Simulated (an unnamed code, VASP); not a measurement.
## Two plane-wave programs on Ni3Ge

```
Ni Ge
1.0
     3.53262    0.00000    0.00000
     0.00000    3.53262    0.00000
     0.00000    0.00000    3.53262
Ni Ge
3 1
Cartesian
  1.7663 0.0000 1.7663
  0.0000 1.7663 1.7663
  1.7663 1.7663 0.0000
  0.0000 0.0000 0.0000
```

Alike in both runs: functional r2SCAN; k mesh 12 × 12 × 12; occupations gaussian, width 0.1 eV; no spin polarisation.

The unnamed code relaxed the structure, and its values are those at the end. VASP's run is a single point on that final structure, the one shown.

|  | VASP | unnamed code |
| --- | --- | --- |
| version | VASP 6.6.1 | unnamed code |
| potentials or method | VASP PAW PBE potentials, release 64 (Ni, Ge_d) | scalar-relativistic, plane waves, PAW |
| plane-wave cutoff (eV) | 520 | 500 |
| valence electrons in the cell | 44 | 68 |

The unnamed code gave:

| Property | Result |
| --- | --- |
| gap on the k mesh at the Fermi level (eV) | none |
| pressure (GPa) | 0.0 |

Q: Which values does VASP return?

A: gap on the k mesh at the Fermi level (eV): none; pressure (GPa): 0.4.

VASP's potentials were made for PBE, not for r2SCAN. A gap of «none» marks a metal or a gap that the smearing closes. VASP's potentials hold 44 valence electrons a cell and the unnamed code's 68, so a difference there can come from the potentials and not from the codes.

Run times:

- unnamed code: 81 s of wall time on 1 thread of an Arm Neoverse V2, started by `dft run input.yaml --threads 1 --pin off --max-ram 2560MiB --backend cpu --events-out ev --progress --plain --runs-dir out`.

Each run was timed once on a host shared with other jobs, which can slow it. The unnamed code's time covers its whole relaxation, of 4 steps. The unnamed code was a development build. These times show the scale of the cost.
